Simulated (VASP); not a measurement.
# BAs (F-43m) in VASP: a series of runs, part 2 of 2

VASP 6.6.1. The steps go on from the part before.

### 3 Single point, r2SCAN+rVV10 (12.38 Å³/atom)

This run uses another cell than the first one, of 12.38 Å³/atom.

Input file POSCAR:

```
BAs
1.0
    0.0000000000      2.3134154542      2.3134154542
    2.3134154542      0.0000000000      2.3134154542
    2.3134154542      2.3134154542      0.0000000000
B As
1 1
Direct
    0.0000000000      0.0000000000      0.0000000000
    0.2500000000      0.2500000000      0.2500000000
```

Input file INCAR.step1:

```
SYSTEM = BAs
PREC = Accurate ; ENCUT = 550
ISMEAR = 0 ; SIGMA = 0.02
LREAL = .FALSE. ; LASPH = .TRUE.
NELM = 120 ; NBANDS = 11
GGA = PE ; ALGO = Normal
EDIFF = 1E-5 ; LWAVE = .TRUE.
LCHARG = .FALSE. ; GGA_COMPAT = .FALSE.
```

Input file INCAR.step2:

```
SYSTEM = BAs
PREC = Accurate ; ENCUT = 550
EDIFF = 1E-6 ; ISMEAR = 0
SIGMA = 0.02 ; LREAL = .FALSE.
LASPH = .TRUE. ; NELM = 120
ALGO = Normal ; ISIF = 2
LWAVE = .FALSE. ; LCHARG = .FALSE.
METAGGA = R2SCAN ; LMIXTAU = .TRUE.
LUSE_VDW = .TRUE. ; IVDW_NL = 2
BPARAM = 11.95 ; CPARAM = 0.0093
NBANDS = 11 ; ISTART = 1
GGA_COMPAT = .FALSE.
```

Input file KPOINTS:

```
Automatic mesh
0
G
  10 10 10
  0 0 0
```

Potentials or basis: VASP PAW PBE potentials, release 64 (B, As).

Started as:

```
$ cat potpaw_PBE.64/B/POTCAR potpaw_PBE.64/As/POTCAR > POTCAR
$ cp INCAR.step1 INCAR
$ mpirun -np 1 vasp_std > vasp.out
$ cp INCAR.step2 INCAR
$ mpirun -np 1 vasp_std > vasp.out
```

OUTCAR:

```text
SYSTEM = BAs
   PREC = Accurate
   ENCUT = 550
   EDIFF = 1E-6
   ISMEAR = 0
   LREAL = .FALSE.
   LASPH = .TRUE.
   NELM = 120
   ISIF = 2
   METAGGA = R2SCAN
   IVDW_NL = 2
   BPARAM = 11.95
   ISTART = 1

 ion  position               nearest neighbor table
   1  0.000  0.000  0.000-   2 2.00   2 2.00   2 2.00   2 2.00
   2  0.250  0.250  0.250-   1 2.00   1 2.00   1 2.00   1 2.00

  LATTYP: Found a face centered cubic cell.
 ALAT       =     4.6268309084

  Lattice vectors:

 A1 = (   0.0000000000,   2.3134154542,   2.3134154542)
 A2 = (   2.3134154542,   0.0000000000,   2.3134154542)
 A3 = (   2.3134154542,   2.3134154542,   0.0000000000)

Analysis of symmetry for initial positions (statically):
=====================================================================
 Subroutine PRICEL returns:
 Original cell was already a primitive cell.

 Routine SETGRP: Setting up the symmetry group for a
 face centered cubic supercell.

 Subroutine GETGRP returns: Found 24 space group operations
 (whereof 24 operations were pure point group operations)
 out of a pool of 48 trial point group operations.

The static configuration has the point symmetry T_d .

Analysis of symmetry for dynamics (positions and initial velocities):
=====================================================================
 Subroutine PRICEL returns:
 Original cell was already a primitive cell.

 Routine SETGRP: Setting up the symmetry group for a
 face centered cubic supercell.

 Subroutine GETGRP returns: Found 24 space group operations
 (whereof 24 operations were pure point group operations)
 out of a pool of 48 trial point group operations.

The dynamic configuration has the point symmetry T_d .

 Subroutine INISYM returns: Found 24 space group operations
 (whereof 24 operations are pure point group operations),
 and found     1 'primitive' translations

----------------------------------------------------------------------------------------

                                     Primitive cell

  volume of cell :      24.7623

  direct lattice vectors                    reciprocal lattice vectors
     0.000000000  2.313415454  2.313415454    -0.216130656  0.216130656  0.216130656
     2.313415454  0.000000000  2.313415454     0.216130656 -0.216130656  0.216130656
     2.313415454  2.313415454  0.000000000     0.216130656  0.216130656 -0.216130656

  length of vectors
     3.271663511  3.271663511  3.271663511     0.374349277  0.374349277  0.374349277

  position of ions in fractional coordinates (direct lattice)
     0.000000000  0.000000000  0.000000000
     0.250000000  0.250000000  0.250000000

  ion indices of the primitive-cell ions
   primitive index   ion index
                 1           1
                 2           2

----------------------------------------------------------------------------------------

 KPOINTS: Automatic mesh

Automatic generation of k-mesh.
 Grid dimensions read from file:
 generate k-points for:   10   10   10

 Generating k-lattice:

[... 23 lines left out ...]
  0.500000  0.000000  0.000000      4.000000
[... 16 lines left out ...]
  0.300000  0.300000  0.000000      6.000000
  0.400000  0.300000  0.000000     24.000000
 [... further k-points ...]
   k-points           NKPTS =     47   k-points in BZ     NKDIM =     47   number of bands    NBANDS=     11
   number of dos      NEDOS =    301   number of ions     NIONS =      2
   total plane-waves  NPLWV =  21952
   dimension x,y,z NGX =    28 NGY =   28 NGZ =   28
   dimension x,y,z NGXF=    56 NGYF=   56 NGZF=   56
   ions per type =               1   1
   NGX,Y,Z   is equivalent  to a cutoff of  14.23, 14.23, 14.23 a.u.
   NGXF,Y,Z  is equivalent  to a cutoff of  28.46, 28.46, 28.46 a.u.
 SYSTEM =  BAs
   PREC   = accura    normal or accurate (medium, high low for compatibility)
   ISTART =      1    job   : 0-new  1-cont  2-samecut
   ICHARG =      0    charge: 1-file 2-atom 10-const
   ISPIN  =      1    spin polarized calculation?
   LNONCOLLINEAR =      F non collinear calculations
   LSORBIT =      F    spin-orbit coupling
   LASPH  =      T    aspherical Exc in radial PAW
   ENCUT  =  550.0 eV  40.42 Ry    6.36 a.u.   6.26  6.26  6.26*2*pi/ulx,y,z
   NELM   =    120;   NELMIN=  2; NELMDL=  0     # of ELM steps
   EDIFF  = 0.1E-05   stopping-criterion for ELM
   LREAL  =      F    real-space projection
   EDIFFG = 0.1E-04   stopping-criterion for IOM
   NSW    =      0    number of steps for IOM
   IBRION =     -1    ionic relax: 0-MD 1-quasi-New 2-CG
   NFREE  =      0    steps in history (QN), initial steepest desc. (CG)
   ISIF   =      2    stress and relaxation
   ISYM   =      2    0-nonsym 1-usesym 2-fastsym
   POTIM  = 0.5000    time-step for ionic-motion
   TEBEG  =    0.0;   TEEND  =   0.0 temperature during run
   PSTRESS=    0.0 pullay stress
   NELECT =       8.0000    total number of electrons
   NUPDOWN=      -1.0000    fix difference up-down
   EMIN   =  10.00;   EMAX   =-10.00  energy-range for DOS
   EFERMI =   0.00;   METHOD = LEGACY
   ISMEAR =     0;   SIGMA  =   0.02  broadening in eV -4-tet -1-fermi 0-gaus
   EFERMI_NEDOS =   21; number of points for ismear=-14 and -15
   IALGO  =     38    algorithm
   IMIX   =      4    mixing-type and parameters
     AMIX     =   0.40;   BMIX     =  1.00
     AMIX_MAG =   1.60;   BMIX_MAG =  1.00
  volume/ion in A,a.u.               =      12.38        83.55
  Fermi-wavevector in a.u.,A,eV,Ry     =   1.123331  2.122788 17.168827  1.261873
  Thomas-Fermi vector in A             =   2.259997
   LORBIT       =      0    0 simple, 1 ext, 2 COOP (PROOUT), +10 PAW based schemes
   METAGGA = R2SCAN    functional components
   LHFCALC =     F    Hartree Fock is set to
   AEXX    =    0.0000 exact exchange contribution
   IVDW_NL    =     2    kernel type
   BPARAM     =11.9500
   IVDW    =     0    specifies the selected vdW correction
   LEPSILON=     F    determine dielectric tensor
   LRPA    =     F    only Hartree local field effects (RPA)
 non-spin polarized calculation
 Gauss-broadening in eV      SIGMA  =   0.02
  energy-cutoff  :      550.00
  volume of cell :       24.76
 maximum number of plane-waves:       745
 NGX is ok and might be reduce to    28

 number of electron       8.0000000 magnetization

 Free energy of the ion-electron system (eV)
  ---------------------------------------------------
  ext. energy  EPLUGINS =         0.00000000
  ---------------------------------------------------
  free energy    TOTEN  =       -22.01401215 eV

  energy without entropy =      -22.01401215  energy(sigma->0) =      -22.01401215

 E-fermi :   7.2736     XC(G=0): -11.6067

 val. band max:        7.1413338800   @ k =   0.0000   0.0000   0.0000
 cond. band min:       8.3697033904   @ k =   0.4000   0.4000   0.0000
 fundamental gap:      1.2283695105
 Fermi energy:         7.2735713398

 k-point     1 :       0.0000    0.0000    0.0000
  band No.  band energies     occupation
      1      -9.9781      2.00000
      2       7.1413      2.00000
      3       7.1413      2.00000
      4       7.1413      2.00000
      5      10.6960      0.00000
      6      10.6960      0.00000
      7      10.6960      0.00000
      8      13.5991      0.00000
      9      18.0003      0.00000
     10      20.9596      0.00000
     11      20.9596      0.00000
[... 309 lines left out ...]
 k-point    24 :       0.4000    0.3000    0.0000
  band No.  band energies     occupation
      1      -6.9126      2.00000
      2       0.0285      2.00000
      3       2.5149      2.00000
      4       3.0702      2.00000
      5       8.9587      0.00000
      6      10.8317      0.00000
      7      17.2869      0.00000
      8      17.4373      0.00000
      9      20.9979      0.00000
     10      24.3653      0.00000
     11      25.2335      0.00000

 [... further k-points ...]

------------------------ aborting loop because EDIFF is reached ----------------------------------------

  FORCE on cell =-STRESS in cart. coord.  units (eV):
  Direction    XX          YY          ZZ          XY          YZ          ZX
  --------------------------------------------------------------------------------------
  -------------------------------------------------------------------------------------
  Total        2.6517992      2.6517992      2.6517992      0.0000000      0.0000000     -0.0000000
  in kB      171.5774925    171.5774925    171.5774925      0.0000000      0.0000000     -0.0000000
  external PRESSURE =     171.5774925 kB  Pullay stress =       0.0000000 kB

 VOLUME and BASIS-vectors are now :
 -----------------------------------------------------------------------------
  energy-cutoff  :      550.00
  volume of cell :       24.76
      direct lattice vectors                 reciprocal lattice vectors
     0.000000000  2.313415454  2.313415454    -0.216130656  0.216130656  0.216130656
     2.313415454  0.000000000  2.313415454     0.216130656 -0.216130656  0.216130656
     2.313415454  2.313415454  0.000000000     0.216130656  0.216130656 -0.216130656

 POSITION                                       TOTAL-FORCE (eV/Angst)
 -----------------------------------------------------------------------------------
      0.00000      0.00000      0.00000         0.000000     -0.000000     -0.000000
      1.15671      1.15671      1.15671        -0.000000      0.000000      0.000000
 -----------------------------------------------------------------------------------
    total drift:                               -0.000000     -0.000000     -0.000000

  FREE ENERGIE OF THE ION-ELECTRON SYSTEM (eV)
  ---------------------------------------------------
  free  energy   TOTEN  =       -22.0140121480 eV

  energy  without entropy=      -22.0140121480  energy(sigma->0) =      -22.01401215
```

It took 2.4 min on 1 thread of Intel Xeon (Emerald Rapids), shared host; peak memory 0.27 GiB.

Results:

```yaml
Free_energy: -22.0140 eV
Pressure: 17.2 GPa
Band_gap_on_the_k_mesh: 1.23 eV (least direct gap 3.55 eV)
```

Levels at points of the mesh, in eV from the valence-band top:
```csv
k point,band 2,band 3,band 4,band 5,band 6,band 7
"(0.00, 0.00, 0.00)",0.00,0.00,0.00,3.55,3.55,3.55
"(0.50, 0.00, 0.00)",-10.02,-2.12,-2.12,3.57,5.13,5.13
"(0.50, 0.50, 0.00)",-9.66,-4.76,-4.76,1.44,1.56,13.14
```

Caveat: the cell stands under pressure; the PAW data sets were made with another functional, which shifts forces and pressure a little.

### 4 Single point, r2SCAN+rVV10 (13.20 Å³/atom)

This run uses another cell than the first one, of 13.20 Å³/atom.

Input file POSCAR:

```
BAs
1.0
    0.0000000000      2.3631815089      2.3631815089
    2.3631815089      0.0000000000      2.3631815089
    2.3631815089      2.3631815089      0.0000000000
B As
1 1
Direct
    0.0000000000      0.0000000000      0.0000000000
    0.2500000000      0.2500000000      0.2500000000
```

Input file INCAR.step1:

```
ALGO = Normal ; EDIFF = 1E-5
ENCUT = 550 ; GGA = PE
GGA_COMPAT = False ; ISMEAR = 0
LASPH = True ; LCHARG = False
LREAL = False ; LWAVE = True
NBANDS = 11 ; NELM = 120
PREC = Accurate ; SIGMA = 0.02
```

Input file INCAR.step2:

```
ALGO = Normal ; BPARAM = 11.95
CPARAM = 0.0093 ; EDIFF = 1E-6
ENCUT = 550 ; GGA_COMPAT = False
ISIF = 2 ; ISMEAR = 0
ISTART = 1 ; IVDW_NL = 2
LASPH = True ; LCHARG = True
LELF = True ; LMIXTAU = True
LREAL = False ; LUSE_VDW = True
LVHAR = True ; LWAVE = False
METAGGA = R2SCAN ; NBANDS = 11
NELM = 120 ; PREC = Accurate
SIGMA = 0.02
```

Input file KPOINTS:

```
k-points
0
Gamma
  10 10 10
```

Started as:

```
$ cat potpaw_PBE.64/B/POTCAR potpaw_PBE.64/As/POTCAR > POTCAR
$ cp INCAR.step1 INCAR
$ mpirun -np 1 vasp_std > vasp.out
$ cp INCAR.step2 INCAR
$ mpirun -np 1 vasp_std > vasp.out
```

Run time: 4.3 min. Hardware: 1 thread of Intel Xeon (Emerald Rapids), shared host; peak memory 0.27 GiB.

The run converged. Its results:

* Free energy: -22.1254 eV
* Pressure: 5.2 GPa
* Band gap on the k mesh: 1.30 eV (least direct gap 3.47 eV)

Levels at points of the mesh, in eV from the valence-band top:
```csv
k point,band 2,band 3,band 4,band 5,band 6,band 7
"(0.00, 0.00, 0.00)",0.00,0.00,0.00,3.47,3.47,3.47
"(0.50, 0.00, 0.00)",-9.51,-2.00,-2.00,3.16,5.07,5.07
"(0.50, 0.50, 0.00)",-9.26,-4.46,-4.46,1.53,1.62,12.48
```

Caveat: the cell stands under pressure; the PAW data sets were made with another functional, which shifts forces and pressure a little. r2SCAN opens gaps a little over a GGA but as a rule still falls short of measured ones.

### 5 Summary

| cell | gap on the mesh (eV) | pressure (GPa) |
| --- | --- | --- |
| a = 3.410 Å, angles 60.0°, 2 atoms | 1.36 | -3.6 |
| a = 3.272 Å, angles 60.0°, 2 atoms | 1.23 | 17.2 |
| a = 3.342 Å, angles 60.0°, 2 atoms | 1.30 | 5.2 |

Alike in all rows: task single point; level r2SCAN+rVV10; potentials or basis VASP PAW PBE potentials, release 64 (B, As); no spin polarisation; k mesh 10 × 10 × 10; cutoff (eV) 550; smearing gaussian 0.02 eV.

Caveats: the PAW data sets were made with another functional, which shifts forces and pressure a little; the cell stands under pressure (at least some runs); the cell stands under tension (at least some runs).

Total energies depend on the potentials used, so only differences within one code and one set of settings carry meaning.
